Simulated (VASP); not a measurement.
TaTeSe: single point with PBE+D3(BJ)

TaTeSe, a slab with vacuum:

```xyz
3
Lattice="3.5490 0.0000 0.0000 -1.7745 3.0735 0.0000 0.0000 0.0000 32.0000" Properties=species:S:1:pos:R:3 pbc="T T T"
Ta    0.0000    0.0000   16.1038
Se    0.0000    2.0490   17.7299
Te    1.7745    1.0245   14.1689
```

| Property | Result |
| --- | --- |
| Program | VASP 6.6.1 |
| Task | single point |
| Functional | PBE |
| Dispersion | D3(BJ) |
| Potentials or basis | VASP PAW PBE potentials, release 64 (Ta_pv, Se, Te) |
| Cutoff | 400 eV |
| k mesh | 15 × 15 × 1 |
| Occupations | gaussian, width 0.1 eV |
| Spin | no spin polarisation |
| Dipole correction | yes |
| Further INCAR settings | ALGO = Normal; EDIFF = 1e-06; NBANDS = 18; NELMDL = -8 |

The largest force is 0.367 eV/Å, the band gap on the k mesh is zero (an odd number of electrons rules out a gap without spin polarisation) and the dispersion energy per atom is -0.339 eV.

Forces on the atoms (eV/Å):
```
Ta   0.000  0.000 -0.064
Se   0.000  0.000 -0.303
Te   0.000  0.000  0.367
```

Levels at points of the mesh, in eV from the Fermi level:
| k point | band 8 | band 9 | band 10 | band 11 | band 12 | band 13 | band 14 | band 15 |
| --- | --- | --- | --- | --- | --- | --- | --- | --- |
| (0.00, 0.00, 0.00) | -2.64 | -2.63 | -0.02 | 0.25 | 0.25 | 0.73 | 0.73 | 3.41 |

Run time: 2.6 min on 1 thread of Intel Xeon 8481C, with other jobs on the host, peak memory 0.42 GiB.

Caveat: spin-orbit coupling is left out, which moves the levels of the heavy elements; an odd number of electrons without spin polarisation forces a metal; a magnetic or distorted state may lie lower.
